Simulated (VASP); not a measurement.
Here is a VASP 6.6.1 calculation.

Contents of INCAR:

```
SYSTEM = SnO
PREC = Accurate ; ENCUT = 520
EDIFF = 1E-6 ; ISMEAR = 0
SIGMA = 0.05 ; LREAL = .FALSE.
LASPH = .TRUE. ; NELM = 120
ALGO = Normal ; ISIF = 2
LWAVE = .FALSE. ; LCHARG = .FALSE.
LDIPOL = .TRUE. ; IDIPOL = 3
DIPOL = 0.5 0.5 0.271 ; GGA = PE
IVDW = 12 ; NBANDS = 28
GGA_COMPAT = .FALSE. ; NELMDL = -8
```

File KPOINTS:

```
Automatic mesh
0
G
  7 8 1
  0 0 0
```

The input POSCAR:

```
SnO
1.0
    3.9359697950      0.0000000000      0.0000000000
    0.0000000000      3.3768435155      0.0000000000
    0.0000000000      0.0000000000     19.6640221160
Sn O
2 2
Direct
    0.1287884791      0.2500000000      0.3388941528
    0.6287884791      0.7500000000      0.2034171837
    0.4312115209      0.7500000000      0.3050244387
    0.9312115209      0.2500000000      0.2372868979
```

Potentials or basis: VASP PAW PBE potentials, release 64 (Sn_d, O).

The run is started by

```console
$ cat potpaw_PBE.64/Sn_d/POTCAR potpaw_PBE.64/O/POTCAR > POTCAR
$ mpirun -np 1 vasp_std > vasp.out
```

**Question.** What does it give for the largest force?

**Answer.** 0.086 eV/Å.

**Question.** Predict the dispersion energy per atom.

**Answer.** -0.147 eV.

Forces in eV/Å, atoms in the order of the input:
```
Sn  -0.031  0.000  0.081
Sn  -0.031  0.000 -0.081
O    0.031  0.000 -0.001
O    0.031  0.000  0.001
```

Cost: the PBE+D3(BJ) single point behind this (4 atoms in its input) took 6.7 min (wall time) on one MPI rank of AMD EPYC 7R13. The host was shared, so the time is rough.
